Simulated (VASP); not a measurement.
# SnO (Cm) in VASP: notebook, part 2 of 2

VASP 6.6.1. The steps go on from the part before.

## (4) Single point, PBE+D3(BJ) (all Sn atoms moved -0.150 Å, as atom 1 along Cartesian [1 1 1])

File INCAR:

```
ALGO = Normal
EDIFF = 1E-6
ENCUT = 520
GGA = PE
ISIF = 2
ISMEAR = 0
IVDW = 12
LASPH = T
LCHARG = F
LREAL = F
LWAVE = F
NBANDS = 28
NELM = 60
PREC = Accurate
SIGMA = 0.15
```

File KPOINTS:

```
k-points
0
Gamma
  12 12 10
```

File POSCAR:

```
SnO
1.0
    3.8370962941      0.0000000000      0.0000000000
    0.0000000000      3.8370962941      0.0000000000
    0.0000000000      0.0000000000      4.7621297486
Sn O
2 2
Direct
   -0.0225698116      0.4774301884      0.2250564750
    0.4774301884     -0.0225698116      0.7385721764
    0.0000000000      0.0000000000      0.0000000000
    0.5000000000      0.5000000000      0.0000000000
```

Potentials or basis: VASP PAW PBE potentials, release 64 (Sn_d, O).

Run with:

```sh
$ cat potpaw_PBE.64/Sn_d/POTCAR potpaw_PBE.64/O/POTCAR > POTCAR
$ mpirun -np 1 vasp_std > vasp.out
```

OUTCAR:

```text
EDIFF = 1E-6
   ENCUT = 520
   GGA = PE
   ISIF = 2
   ISMEAR = 0
   IVDW = 12
   LASPH = T
   LREAL = F
   NELM = 60
   PREC = Accurate
 IVDW          = 12

 ion  position               nearest neighbor table
   1  0.977  0.477  0.225-   3 2.12   4 2.12   4 2.28   3 2.28   2 3.57   2 3.57   2 3.57   2 3.57
                             2 3.65   2 3.65   2 3.65   2 3.65
   2  0.477  0.977  0.739-   3 2.22   4 2.22   3 2.36   4 2.36   1 3.57   1 3.57   1 3.57   1 3.57
                             1 3.65   1 3.65   1 3.65   1 3.65
   3  0.000  0.000  0.000-   1 2.12   2 2.22   1 2.28   2 2.36
   4  0.500  0.500  0.000-   1 2.12   2 2.22   1 2.28   2 2.36

  LATTYP: Found a simple tetragonal cell.
 ALAT       =     3.8370962941
 C/A-ratio  =     1.2410764244

  Lattice vectors:

 A1 = (   3.8370962941,   0.0000000000,   0.0000000000)
 A2 = (   0.0000000000,   3.8370962941,   0.0000000000)
 A3 = (   0.0000000000,   0.0000000000,   4.7621297486)

Analysis of symmetry for initial positions (statically):
=====================================================================
 Subroutine PRICEL returns:
 Original cell was already a primitive cell.

 Routine SETGRP: Setting up the symmetry group for a
 simple tetragonal supercell.

 Subroutine GETGRP returns: Found  2 space group operations
 (whereof  1 operations were pure point group operations)
 out of a pool of 16 trial point group operations.

The static configuration has the point symmetry C_1 .
 The point group associated with its full space group is C_1h.

Analysis of symmetry for dynamics (positions and initial velocities):
=====================================================================
 Subroutine PRICEL returns:
 Original cell was already a primitive cell.

 Routine SETGRP: Setting up the symmetry group for a
 simple tetragonal supercell.

 Subroutine GETGRP returns: Found  2 space group operations
 (whereof  1 operations were pure point group operations)
 out of a pool of 16 trial point group operations.

The dynamic configuration has the point symmetry C_1 .
 The point group associated with its full space group is C_1h.

 Subroutine INISYM returns: Found  2 space group operations
 (whereof  1 operations are pure point group operations),
 and found     1 'primitive' translations

----------------------------------------------------------------------------------------

                                     Primitive cell

  volume of cell :      70.1143

  direct lattice vectors                    reciprocal lattice vectors
     3.837096294  0.000000000  0.000000000     0.260613736  0.000000000  0.000000000
     0.000000000  3.837096294  0.000000000     0.000000000  0.260613736  0.000000000
     0.000000000  0.000000000  4.762129749     0.000000000  0.000000000  0.209990079

  length of vectors
     3.837096294  3.837096294  4.762129749     0.260613736  0.260613736  0.209990079

  position of ions in fractional coordinates (direct lattice)
     0.977430188  0.477430188  0.225056475
     0.477430188  0.977430188  0.738572176
     0.000000000  0.000000000  0.000000000
     0.500000000  0.500000000  0.000000000

  ion indices of the primitive-cell ions
   primitive index   ion index
                 1           1
                 2           2
[... 27 lines left out ...]
 Found    398 irreducible k-points:

 Following reciprocal coordinates:
            Coordinates               Weight
  0.000000  0.000000  0.000000      1.000000
  0.083333  0.000000  0.000000      4.000000
  0.166667  0.000000  0.000000      4.000000
  0.250000  0.000000  0.000000      4.000000
  0.333333  0.000000  0.000000      4.000000
  0.416667  0.000000  0.000000      4.000000
[... 16 lines left out ...]
  0.333333  0.166667  0.000000      4.000000
 -0.166667  0.333333  0.000000      4.000000
 [... further k-points ...]
   k-points           NKPTS =    398   k-points in BZ     NKDIM =    398   number of bands    NBANDS=     28
   number of dos      NEDOS =    301   number of ions     NIONS =      4
   total plane-waves  NPLWV =  32400
   dimension x,y,z NGX =    30 NGY =   30 NGZ =   36
   dimension x,y,z NGXF=    60 NGYF=   60 NGZF=   72
   ions per type =               2   2
   NGX,Y,Z   is equivalent  to a cutoff of  13.00, 13.00, 12.57 a.u.
   NGXF,Y,Z  is equivalent  to a cutoff of  26.00, 26.00, 25.14 a.u.
 SYSTEM =  unknown system
   PREC   = accura    normal or accurate (medium, high low for compatibility)
   ISTART =      0    job   : 0-new  1-cont  2-samecut
   ICHARG =      2    charge: 1-file 2-atom 10-const
   ISPIN  =      1    spin polarized calculation?
   LNONCOLLINEAR =      F non collinear calculations
   LSORBIT =      F    spin-orbit coupling
   LASPH  =      T    aspherical Exc in radial PAW
   ENCUT  =  520.0 eV  38.22 Ry    6.18 a.u.   7.13  7.13  8.85*2*pi/ulx,y,z
   NELM   =     60;   NELMIN=  2; NELMDL= -5     # of ELM steps
   EDIFF  = 0.1E-05   stopping-criterion for ELM
   LREAL  =      F    real-space projection
   EDIFFG = 0.1E-04   stopping-criterion for IOM
   NSW    =      0    number of steps for IOM
   IBRION =     -1    ionic relax: 0-MD 1-quasi-New 2-CG
   NFREE  =      0    steps in history (QN), initial steepest desc. (CG)
   ISIF   =      2    stress and relaxation
   ISYM   =      2    0-nonsym 1-usesym 2-fastsym
   POTIM  = 0.5000    time-step for ionic-motion
   TEBEG  =    0.0;   TEEND  =   0.0 temperature during run
   PSTRESS=    0.0 pullay stress
   NELECT =      40.0000    total number of electrons
   NUPDOWN=      -1.0000    fix difference up-down
   EMIN   =  10.00;   EMAX   =-10.00  energy-range for DOS
   EFERMI =   0.00;   METHOD = LEGACY
   ISMEAR =     0;   SIGMA  =   0.15  broadening in eV -4-tet -1-fermi 0-gaus
   EFERMI_NEDOS =   21; number of points for ismear=-14 and -15
   IALGO  =     38    algorithm
   IMIX   =      4    mixing-type and parameters
     AMIX     =   0.40;   BMIX     =  1.00
     AMIX_MAG =   1.60;   BMIX_MAG =  1.00
  volume/ion in A,a.u.               =      17.53       118.29
  Fermi-wavevector in a.u.,A,eV,Ry     =   1.357769  2.565812 25.082847  1.843537
  Thomas-Fermi vector in A             =   2.484659
   LORBIT       =      0    0 simple, 1 ext, 2 COOP (PROOUT), +10 PAW based schemes
   GGA     = PE    functional components
   LHFCALC =     F    Hartree Fock is set to
   AEXX    =    0.0000 exact exchange contribution
   IVDW    =    12    specifies the selected vdW correction
   LEPSILON=     F    determine dielectric tensor
   LRPA    =     F    only Hartree local field effects (RPA)
 non-spin polarized calculation
 Gauss-broadening in eV      SIGMA  =   0.15
  energy-cutoff  :      520.00
  volume of cell :       70.11
 maximum number of plane-waves:      1912
 NGX is ok and might be reduce to    30
   NGX = 15   NGY = 15   NGZ = 17

 number of electron      40.0000006 magnetization

 Free energy of the ion-electron system (eV)
  ---------------------------------------------------
  ext. energy  EPLUGINS =         0.00000000
  ---------------------------------------------------
  free energy    TOTEN  =       -22.58450592 eV

  energy without entropy =      -22.58336266  energy(sigma->0) =      -22.58393429

 E-fermi :   7.1798     XC(G=0): -10.2726

 val. band max:        7.0930747920   @ k =   0.5000   0.5000   0.0000
 cond. band min:       7.2463662397   @ k =   0.5000   0.5000   0.1000
 fundamental gap:      0.1532914477
 Fermi energy:         7.1798086661

 k-point     1 :       0.0000    0.0000    0.0000
  band No.  band energies     occupation
      1     -14.8744      2.00000
      2     -14.5145      2.00000
      3     -14.5029      2.00000
      4     -14.4780      2.00000
      5     -14.4523      2.00000
      6     -14.4510      2.00000
[... 733 lines left out ...]
     27      15.3295      0.00000
     28      15.6183      0.00000

 [... further k-points ...]

------------------------ aborting loop because EDIFF is reached ----------------------------------------

 Edisp (eV)   -0.93889

 E8    (eV) :    -0.4074

  FORCE on cell =-STRESS in cart. coord.  units (eV):
  Direction    XX          YY          ZZ          XY          YZ          ZX
  --------------------------------------------------------------------------------------
  -------------------------------------------------------------------------------------
  Total       0.55208     0.55208     0.28934    -0.04582     0.18371     0.18371
  in kB      12.61551    12.61551     6.61166    -1.04693     4.19800     4.19798
  external pressure =       10.61 kB  Pullay stress =        0.00 kB

 VOLUME and BASIS-vectors are now :
 -----------------------------------------------------------------------------
  energy-cutoff  :      520.00
  volume of cell :       70.11
      direct lattice vectors                 reciprocal lattice vectors
     3.837096294  0.000000000  0.000000000     0.260613736  0.000000000  0.000000000
     0.000000000  3.837096294  0.000000000     0.000000000  0.260613736  0.000000000
     0.000000000  0.000000000  4.762129749     0.000000000  0.000000000  0.209990079

 POSITION                                       TOTAL-FORCE (eV/Angst)
 -----------------------------------------------------------------------------------
      3.75049      1.83195      1.07175         0.440558      0.440558      0.859184
      1.83195      3.75049      3.51718         0.199471      0.199471      0.356669
      0.00000      0.00000      0.00000        -0.177332     -0.462697     -0.607927
      1.91855      1.91855      0.00000        -0.462697     -0.177332     -0.607927
 -----------------------------------------------------------------------------------
    total drift:                               -0.000245     -0.000245     -0.000930

  FREE ENERGIE OF THE ION-ELECTRON SYSTEM (eV)
  ---------------------------------------------------
  free  energy   TOTEN  =       -23.5233965391 eV

  energy  without entropy=      -23.5222532747  energy(sigma->0) =      -23.52282491
```

stdout:

```text
POSCAR found type information on POSCAR SnO
 POSCAR found :  2 types and       4 ions
 scaLAPACK will be used
 LDA part: xc-table for (Slater+PW92), standard interpolation
 POSCAR, INCAR and KPOINTS ok, starting setup
 FFT: planning ... GRIDC
 FFT: planning ... GRID_SOFT
 FFT: planning ... GRID
 WAVECAR not read
 entering main loop
```

Wall time 8.4 min (1 thread of Intel Xeon Platinum 8488C (Sapphire Rapids), shared host); peak memory 0.66 GiB.

Results:

- Free energy: -23.5234 eV
- Pressure: 1.1 GPa
- Largest force: 1.061 eV/Å
- Dispersion energy per atom: -0.235 eV

Forces on the atoms (eV/Å):
```
Sn   0.441  0.441  0.859
Sn   0.199  0.199  0.357
O   -0.177 -0.463 -0.608
O   -0.463 -0.177 -0.608
```

Stress tensor (GPa, compression positive):
```
 1.26 -0.10  0.42
-0.10  1.26  0.42
 0.42  0.42  0.66
```

Caveat: the cell differs from its parent crystal (all Sn atoms moved -0.150 Å, as atom 1 along Cartesian [1 1 1]); spin-orbit coupling is left out, which moves the levels of the heavy elements; pairwise dispersion overbinds metals, which lowers pressure and volume; forces of over 1 eV/Å act on the atoms, so gaps and moduli don't describe the material at rest.
